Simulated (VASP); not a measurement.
Write the native input for VASP 6.6.1 that does the following.

```yaml
Task: single point
Functional: PBE
Potentials_or_basis: VASP PAW PBE potentials, release 64 (Co, Al)
Cutoff: 520 eV
k_mesh: 13 × 9 × 1
Occupations: fermi-dirac, width 0.1 eV
Spin: no spin polarisation
Dipole_correction: yes
Further_INCAR_settings: ALGO = Normal; EDIFF = 1e-06; NBANDS = 20
```

The structure of AlCo lies in POSCAR:

```
AlCo
1.0
    2.8528193275      0.0000000000      0.0000000000
    0.0000000000      4.0344957840      0.0000000000
    0.0000000000      0.0000000000     18.0172000000
Co Al
2 2
Direct
    0.7500000000      0.0000000000      0.4501234526
    0.7500000000      0.5000000000      0.5498765404
    0.2500000000      0.5000000000      0.4373913154
    0.2500000000      0.0000000000      0.5626086916
```

These files were run (other wordings do the same):

INCAR

```
SYSTEM = AlCo
  PREC = Accurate
  ENCUT = 520
  EDIFF = 1E-6
  ISMEAR = -1
  SIGMA = 0.1
  LREAL = .FALSE.
  LASPH = .TRUE.
  NELM = 80
  ALGO = Normal
  ISIF = 2
  LWAVE = .FALSE.
  LCHARG = .TRUE.
  LDIPOL = .TRUE.
  IDIPOL = 3
  DIPOL = 0.5 0.5 0.500
  GGA = PE
  LELF = .TRUE.
  LVHAR = .TRUE.
  LVACPOTAV = .TRUE.
  NBANDS = 20
```

KPOINTS

```
Automatic mesh
0
G
  13 9 1
  0 0 0
```

Potentials or basis: VASP PAW PBE potentials, release 64 (Co, Al).

The run is started by

```sh
$ cat potpaw_PBE.64/Co/POTCAR potpaw_PBE.64/Al/POTCAR > POTCAR
$ mpirun -np 1 vasp_std > vasp.out
```

It gave:

```yaml
Largest_force: 0.011 eV/Å
Band_gap_on_the_k_mesh: zero (bands 12 and 13 overlap by 0.72 eV)
```

Caveat: the run has no spin polarisation.

It took 5.9 min on 1 thread of Intel Xeon 8259CL, on a shared host, peak memory 0.38 GiB.
